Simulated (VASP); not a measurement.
# MnS (Fm-3m) in VASP: settings compared, part 2 of 2

VASP 6.6.1. Earlier steps stand in the parts before.

## (3) Single point, r2SCAN+D4, collinear spin, ferromagnetic start

This run uses another cell than the first one, of 17.67 Å³/atom.

File POSCAR:

```
MnS
1.0
    0.0000000000      2.6045000000      2.6045000000
    2.6045000000      0.0000000000      2.6045000000
    2.6045000000      2.6045000000      0.0000000000
Mn S
1 1
Direct
    0.0000000000      0.0000000000      0.0000000000
    0.5000000000      0.5000000000      0.5000000000
```

File INCAR.step1:

```
PREC     = Accurate       # precision mode
ENCUT    = 520            # plane-wave cutoff, eV
ISMEAR   = -1             # smearing method
SIGMA    = 0.05           # smearing width, eV
LREAL    = F              # projectors in reciprocal space
LASPH    = T              # aspherical terms in the spheres
NELM     = 150            # most SCF steps
ISPIN    = 2              # spin polarisation
MAGMOM   = 4 0            # initial moments
LMAXMIX  = 4              # l up to which the mixer works
NBANDS   = 20             # bands
GGA      = PE             # functional
ALGO     = Normal         # electronic algorithm
EDIFF    = 1E-4           # SCF threshold, eV
LWAVE    = T              # write WAVECAR
LCHARG   = F              # write CHGCAR
```

File INCAR.step2:

```
PREC     = Accurate       # precision mode
ENCUT    = 520            # plane-wave cutoff, eV
EDIFF    = 1E-6           # SCF threshold, eV
ISMEAR   = -1             # smearing method
SIGMA    = 0.05           # smearing width, eV
LREAL    = F              # projectors in reciprocal space
LASPH    = T              # aspherical terms in the spheres
NELM     = 150            # most SCF steps
ALGO     = Normal         # electronic algorithm
ISIF     = 2              # what is computed and relaxed
LWAVE    = F              # write WAVECAR
LCHARG   = F              # write CHGCAR
ISPIN    = 2              # spin polarisation
MAGMOM   = 4 0            # initial moments
LORBIT   = 11             # projections on sites
LMAXMIX  = 4              # l up to which the mixer works
METAGGA  = R2SCAN         # meta-GGA
LMIXTAU  = T            
IVDW     = 13             # dispersion correction
VDW_S6   = 1.0          
VDW_S8   = 0.6018749    
VDW_A1   = 0.51559235   
VDW_A2   = 5.77342911   
NBANDS   = 20             # bands
ISTART   = 1
```

File KPOINTS:

```
regular mesh
0
Gamma
  9 9 9
```

Potentials or basis: VASP PAW PBE potentials, release 64 (Mn_pv, S).

On the command line:

```console
> cat potpaw_PBE.64/Mn_pv/POTCAR potpaw_PBE.64/S/POTCAR > POTCAR
> cp INCAR.step1 INCAR
> mpirun -np 1 vasp_std > vasp.out
> cp INCAR.step2 INCAR
> mpirun -np 1 vasp_std > vasp.out
```

Wall time 2 min (1 thread of Intel Xeon Platinum 8488C (Sapphire Rapids), shared host); peak memory 0.2 GiB.

Results (log left out):

- Free energy: -25.1671 eV
- Pressure: -0.7 GPa
- Band gap on the k mesh: zero (filled and empty bands overlap)
- Net moment: 4.98 μB per cell
- Site moments: Mn +4.50; S +0.14 μB
- Valence electrons inside the program's atomic spheres: Mn 11.28; S 3.79
- Dispersion energy per atom: -0.145 eV

Levels at points of the mesh, in eV from the Fermi level:
Spin up:
```tsv
k point	band 8	band 9	band 10	band 11	band 12	band 13	band 14	band 15	band 16	band 17
(0.00, 0.00, 0.00)	-4.03	-4.03	-2.10	-2.10	-2.10	2.05	8.77	8.77	8.77	11.05
```
Spin down:
| k point | band 3 | band 4 | band 5 | band 6 | band 7 | band 8 | band 9 | band 10 | band 11 | band 12 |
| --- | --- | --- | --- | --- | --- | --- | --- | --- | --- | --- |
| (0.00, 0.00, 0.00) | -47.06 | -14.94 | -1.76 | -1.76 | -1.76 | 1.06 | 1.06 | 1.06 | 1.07 | 1.07 |

Caveat: the PAW data sets were made with another functional, which shifts forces and pressure a little; a cell with one magnetic atom can't hold antiferromagnetic order, which such compounds often take; semilocal functionals often make such compounds metallic where correlation or magnetic order opens a gap, which also shifts bond lengths. With open d or f shells a metallic result of r2SCAN can be an artefact of self-interaction; +U or a hybrid may open a gap.

## (4) Single point, r2SCAN+D4, collinear spin, ferromagnetic start

This run uses another cell than the first one, of 18.02 Å³/atom.

File POSCAR:

```
MnS
1.0
    0.0000000000      2.6217488470      2.6217488470
    2.6217488470      0.0000000000      2.6217488470
    2.6217488470      2.6217488470      0.0000000000
Mn S
1 1
Direct
    0.0000000000      0.0000000000      0.0000000000
    0.5000000000      0.5000000000      0.5000000000
```

File INCAR.step1:

```
SYSTEM = MnS
  PREC = Accurate
  ENCUT = 520
  ISMEAR = -1
  SIGMA = 0.05
  LREAL = .False.
  LASPH = .True.
  NELM = 150
  ISPIN = 2
  MAGMOM = 4 0
  LMAXMIX = 4
  NBANDS = 20
  GGA = PE
  ALGO = Normal
  EDIFF = 1E-4
  LWAVE = .True.
  LCHARG = .False.
```

File INCAR.step2:

```
SYSTEM = MnS
  PREC = Accurate
  ENCUT = 520
  EDIFF = 1E-6
  ISMEAR = -1
  SIGMA = 0.05
  LREAL = .False.
  LASPH = .True.
  NELM = 150
  ALGO = Normal
  ISIF = 2
  LWAVE = .False.
  LCHARG = .True.
  ISPIN = 2
  MAGMOM = 4 0
  LORBIT = 11
  LMAXMIX = 4
  METAGGA = R2SCAN
  LMIXTAU = .True.
  IVDW = 13
  VDW_S6 = 1.0
  VDW_S8 = 0.6018749
  VDW_A1 = 0.51559235
  VDW_A2 = 5.77342911
  LELF = .True.
  LVHAR = .True.
  NBANDS = 20
  ISTART = 1
```

File KPOINTS:

```
regular mesh
0
Gamma
  9 9 9
  0 0 0
```

On the command line:

```console
> cat potpaw_PBE.64/Mn_pv/POTCAR potpaw_PBE.64/S/POTCAR > POTCAR
> cp INCAR.step1 INCAR
> mpirun -np 1 vasp_std > vasp.out
> cp INCAR.step2 INCAR
> mpirun -np 1 vasp_std > vasp.out
```

Wall time 2 min (1 thread of Intel Xeon Platinum 8488C (Sapphire Rapids), shared host); peak memory 0.2 GiB.

Results (log left out):

```yaml
Free_energy: -25.1605 eV
Pressure: -2.2 GPa
Net_moment: 4.99 μB per cell
Site_moments: Mn +4.51; S +0.13 μB
Valence_electrons_inside_the_program's_atomic_spheres: Mn 11.26; S 3.78
Dispersion_energy_per_atom: -0.143 eV
```

Levels at points of the mesh, in eV from the Fermi level:
Spin up:
```csv
k point,band 8,band 9,band 10,band 11,band 12,band 13,band 14,band 15,band 16,band 17
"(0.00, 0.00, 0.00)",-3.99,-3.99,-2.04,-2.04,-2.04,1.94,8.77,8.77,8.77,11.05
```
Spin down:
| k point | band 5 | band 6 | band 7 | band 8 | band 9 | band 10 |
| --- | --- | --- | --- | --- | --- | --- |
| (0.00, 0.00, 0.00) | -1.71 | -1.71 | -1.71 | 1.14 | 1.14 | 1.14 |

Caveat: the PAW data sets were made with another functional, which shifts forces and pressure a little; a cell with one magnetic atom can't hold antiferromagnetic order, which such compounds often take; semilocal functionals often make such compounds metallic where correlation or magnetic order opens a gap, which also shifts bond lengths.

## (5) Single point, PBEsol, collinear spin, ferromagnetic start

This run uses another cell than the first one, of 17.67 Å³/atom.

File INCAR:

```
PREC     = Accurate       # precision mode
ENCUT    = 600            # plane-wave cutoff, eV
EDIFF    = 1E-6           # SCF threshold, eV
ISMEAR   = -1             # smearing method
SIGMA    = 0.05           # smearing width, eV
LREAL    = F              # projectors in reciprocal space
LASPH    = T              # aspherical terms in the spheres
NELM     = 200            # most SCF steps
ALGO     = Normal         # electronic algorithm
ISIF     = 2              # what is computed and relaxed
LWAVE    = F              # write WAVECAR
LCHARG   = T              # write CHGCAR
ISPIN    = 2              # spin polarisation
MAGMOM   = 3 0            # initial moments
LORBIT   = 11             # projections on sites
NUPDOWN  = 3.0            # fixed moment
LMAXMIX  = 4              # l up to which the mixer works
GGA      = PS             # functional
LELF     = T              # ELF
LVHAR    = T            
NBANDS   = 22             # bands
GGA_COMPAT= F
```

File KPOINTS:

```
regular mesh
0
Gamma
  7 7 7
```

File POSCAR:

```
MnS
1.0
    0.0000000000      2.6045000000      2.6045000000
    2.6045000000      0.0000000000      2.6045000000
    2.6045000000      2.6045000000      0.0000000000
Mn S
1 1
Direct
    0.0000000000      0.0000000000      0.0000000000
    0.5000000000      0.5000000000      0.5000000000
```

Potentials or basis: VASP PAW PBE potentials, release 64 (Mn_sv, S).

On the command line:

```console
> cat potpaw_PBE.64/Mn_sv/POTCAR potpaw_PBE.64/S/POTCAR > POTCAR
> mpirun -np 1 vasp_std > vasp.out
```

Run time: 55 s. Hardware: 1 thread of Intel Xeon Platinum 8488C (Sapphire Rapids), shared host; peak memory 0.2 GiB.

The run converged. Its results:

* Free energy: -14.2160 eV
* Pressure: -21.7 GPa
* Net moment: 3.00 μB per cell
* Site moments: Mn +2.86; S -0.09 μB
* Valence electrons inside the program's atomic spheres: Mn 12.83; S 3.61

Caveat: the cell stands under tension; the PAW data sets were made with another functional, which shifts forces and pressure a little; the total moment is fixed, so each spin has its own Fermi level; a cell with one magnetic atom can't hold antiferromagnetic order, which such compounds often take.

## (6) Overview

```tsv
level	potentials or basis	fixed moment (μB)	cell	k mesh	cutoff (eV)	gap on the mesh (eV)	pressure (GPa)	moment (μB)
r2SCAN+D4	VASP PAW PBE potentials, release 64 (Mn_pv, S)	-	a = 3.659 Å, angles 60.0°, 2 atoms	9 × 9 × 9	520	none	0.8	4.96
r2SCAN+D4	VASP PAW PBE potentials, release 64 (Mn_pv, S)	-	a = 3.683 Å, angles 60.0°, 2 atoms	9 × 9 × 9	520	none	-0.7	4.98
r2SCAN+D4	VASP PAW PBE potentials, release 64 (Mn_pv, S)	-	a = 3.708 Å, angles 60.0°, 2 atoms	9 × 9 × 9	520	-	-2.2	4.99
PBEsol	VASP PAW PBE potentials, release 64 (Mn_sv, S)	3.0	a = 3.683 Å, angles 60.0°, 2 atoms	7 × 7 × 7	600	-	-21.7	3.00
```

Alike in all rows: task single point; spin collinear, ferromagnetic start; smearing fermi-dirac 0.05 eV.

Caveats: the PAW data sets were made with another functional, which shifts forces and pressure a little; a cell with one magnetic atom can't hold antiferromagnetic order, which such compounds often take; semilocal functionals often make such compounds metallic where correlation or magnetic order opens a gap, which also shifts bond lengths (at least some runs); the cell stands under tension (at least some runs); the total moment is fixed, so each spin has its own Fermi level (at least some runs).

Absolute energies hang on the potentials; compare differences alone.
